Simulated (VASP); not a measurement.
HfSiO4, 6 atoms in the cell. The structure is tetragonal, space group P4/mmm (No. 123). Conventional cell: a = 4.907 Å, b = 4.907 Å, c = 2.660 Å, α = 90.00°, β = 90.00°, γ = 90.00°. Within 3.5 Å of Hf (site symmetry 4/mmm) lie 8 O at 2.65 Å and 2 Hf at 2.66 Å. Si (site symmetry 4/mmm) has 8 O at 1.97 Å and 2 Si at 2.66 Å within 2.7 Å. Within 2.7 Å of O (site symmetry m2m) lie 2 Si at 1.97 Å and 5 O at 1.99 to 2.66 Å and 2 Hf at 2.65 Å. The cell was generated, and may not be a known phase.

| Quantity | Value |
| --- | --- |
| Program | VASP 6.6.1 |
| Task | single point |
| Functional | PBE |
| Potentials or basis | VASP PAW PBE potentials, release 64 (Hf_pv, Si, O) |
| Cutoff | 520 eV |
| k mesh | 4 × 4 × 6 |
| Occupations | gaussian, width 0.1 eV |
| Spin | no spin polarisation |
| Dipole correction | no |
| Further INCAR settings | ALGO = Normal; EDIFF = 1e-06; NBANDS = 28 |

Potentials or basis: VASP PAW PBE potentials, release 64 (Hf_pv, Si, O).

Run with:

```bash
$ cat potpaw_PBE.64/Hf_pv/POTCAR potpaw_PBE.64/Si/POTCAR potpaw_PBE.64/O/POTCAR > POTCAR
$ mpirun -np 1 vasp_std > vasp.out
```

Hardware: 1 thread of Intel Xeon 8259CL, on a shared host.

Question: How long does it take, and how much memory?

Answer: It took 44 s on 1 thread of Intel Xeon 8259CL, with other jobs on the host, peak memory 0.19 GiB. Counts: scf iterations 16, k points 24.
